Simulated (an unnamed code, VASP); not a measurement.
## Two plane-wave programs on Ge

```
CELL_PARAMETERS angstrom
-2.60330 2.60330 1.42324
2.60330 -2.60330 1.42324
2.60330 2.60330 -1.42324
ATOMIC_POSITIONS crystal
Ge 0.25000 0.75000 0.50000
Ge 0.50000 0.50000 0.00000
```

Alike in both runs: functional PBE; k mesh 16 × 16 × 16; occupations gaussian, width 0.1 eV; no spin polarisation.

The unnamed code relaxed the structure, and its values are those at the end. VASP's run is a single point on that final structure, the one shown.

|  | VASP | unnamed code |
| --- | --- | --- |
| version | VASP 6.6.1 | unnamed code |
| potentials or method | VASP PAW PBE potentials, release 64 (Ge_d) | scalar-relativistic, plane waves, PAW |
| plane-wave cutoff (eV) | 520 | 420 |
| valence electrons in the cell | 28 | 28 |

```tsv
	VASP	unnamed code	unnamed code less VASP
gap on the k mesh at the Fermi level (eV)	none	none	-
pressure (GPa)	-0.1	0.0	+0.10
```

A gap of «none» marks a metal or a gap that the smearing closes.

Run times:

|  | unnamed code | VASP |
| --- | --- | --- |
| wall time | 62 s | not given |
| run on | 4 threads | 1 core |
| processor | Intel Xeon at 2.5 GHz (Skylake/Cascade Lake) | Intel Xeon Platinum 8259CL (Skylake/Cascade Lake) |
| launch command | `dft run input.yaml --threads 4 --pin off --max-ram 10240MiB --backend cpu --events-out ev --progress --plain --runs-dir out` | `mpirun -np 1 vasp_std > vasp.out` |

Each time is that of a single run on a host shared with other jobs, which can slow it. The unnamed code's time covers its whole relaxation, of 5 steps. The unnamed code was a development build. These times show the scale of the cost.
